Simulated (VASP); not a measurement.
Here is a VASP 6.6.1 calculation.

The input INCAR:

```
  PREC = Accurate
  ENCUT = 520
  EDIFF = 1E-6
  ISMEAR = 0
  SIGMA = 0.05
  LREAL = Auto
  LASPH = T
  NELM = 150
  ALGO = Normal
  ISIF = 2
  LWAVE = F
  LCHARG = F
  ISPIN = 2
  MAGMOM = 0 0 0 0 0 0 0 0 0 0 0 0 0 0 0 0 0
  LORBIT = 11
  GGA = PE
  NBANDS = 53
```

File KPOINTS:

```
Automatic mesh
0
Gamma
  2 2 2
```

Contents of POSCAR:

```
Si16O
1.0
    0.0000000000      5.4300000000      5.4300000000
    5.4300000000      0.0000000000      5.4300000000
    5.4300000000      5.4300000000      0.0000000000
Si O
16 1
Direct
   -0.0247883057      0.0008623389      0.0236864641
    0.1179557090      0.1071477901      0.1506223757
    0.0068170350     -0.0277137201      0.5240592081
    0.1160356354      0.1116582873      0.6495150092
    0.0375574586      0.4726088398     -0.0170414365
    0.0655416206      0.6272394107      0.1568723757
   -0.0084132597      0.4865193370      0.5282425414
    0.1703893186      0.5992740331      0.6116813996
    0.4874981584     -0.0134646409      0.0263847145
    0.5996938306      0.1203245856      0.1538501842
    0.4905168508     -0.0192452118      0.5279124309
    0.6313946593      0.0915593002      0.6503766114
    0.4370231123      0.4934221915      0.0316636280
    0.5687665746      0.6209724678      0.1436918048
    0.5420353591      0.4650775322      0.4998217311
    0.6158150092      0.6059028545      0.6565356354
    0.8030783610      0.5477859116     -0.0391566298
```

Potentials or basis: VASP PAW PBE potentials, release 64 (Si, O).

Launch:

```sh
$ cat potpaw_PBE.64/Si/POTCAR potpaw_PBE.64/O/POTCAR > POTCAR
$ mpirun -np 1 vasp_std > vasp.out
```

(1) Predict the largest force.

(2) What does it give for the pressure?

(3) What does it give for the net moment?

(4) What does it give for the band gap on the k mesh?

Answers

(1) 0.061 eV/Å.

(2) 4.3 GPa.

(3) 0.00 μB per cell.

(4) 0.50 eV.

Caveat: the k points lie up to 0.50 Å⁻¹ apart.

The PBE single point behind this (17 atoms in its input) needed 8.1 min of wall time on one MPI rank of Intel Xeon Platinum 8259CL (Skylake/Cascade Lake). The host was shared, so the time is rough.
